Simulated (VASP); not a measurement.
Runs of VASP 6.6.1 on TiH2. The structure is that of space group I4/mmm (No. 139), or close to it. The cells are those of the table. 

| cell | gap on the mesh (eV) | pressure (GPa) |
| --- | --- | --- |
| a = 3.164 Å, angles 118.2, 118.2, 93.2°, 3 atoms | none | -11.8 |
| a = 2.985 Å, angles 116.7, 116.7, 95.8°, 3 atoms | none | 10.4 |
| a = 3.120 Å, angles 117.9, 117.9, 93.8°, 3 atoms | none | (b) |
| a = 2.913 Å, angles 116.0, 116.0, 97.1°, 3 atoms | none | (c) |
| a = 3.106 Å, angles 118.1, 118.1, 93.2°, 3 atoms | none | -5.5 |
| a = 3.088 Å, angles 117.6, 117.6, 94.2°, 3 atoms | none | -4.1 |
| a = 2.949 Å, angles 116.4, 116.4, 96.4°, 3 atoms | none | 16.8 |
| a = 3.020 Å, angles 117.0, 117.0, 95.2°, 3 atoms | none | (a) |

Alike in all rows: task single point; level PBEsol; potentials or basis VASP PAW PBE potentials, release 64 (Ti_sv, H); no spin polarisation; k mesh 18 × 18 × 18; cutoff (eV) 520; smearing gaussian 0.1 eV.

Task: Fill in the values left out.

Result: (a) 4.8; (b) -7.8; (c) 24.2.

Caveats: the PAW data sets were made with another functional, which shifts forces and pressure a little; the cell stands under tension (at least some runs); the cell stands under pressure (at least some runs).

A gap of «none» marks levels without a gap at the run's occupations.

Run times: 7 timed runs behind this (PBEsol single point; inputs of 3 atoms) took 48 to 58 s of wall time each (median 52 s), on one MPI rank of Intel Xeon Platinum 8559C (Emerald Rapids). Launch command: `mpirun -np 1 vasp_std > vasp.out`. The hosts were shared, so the times are rough.
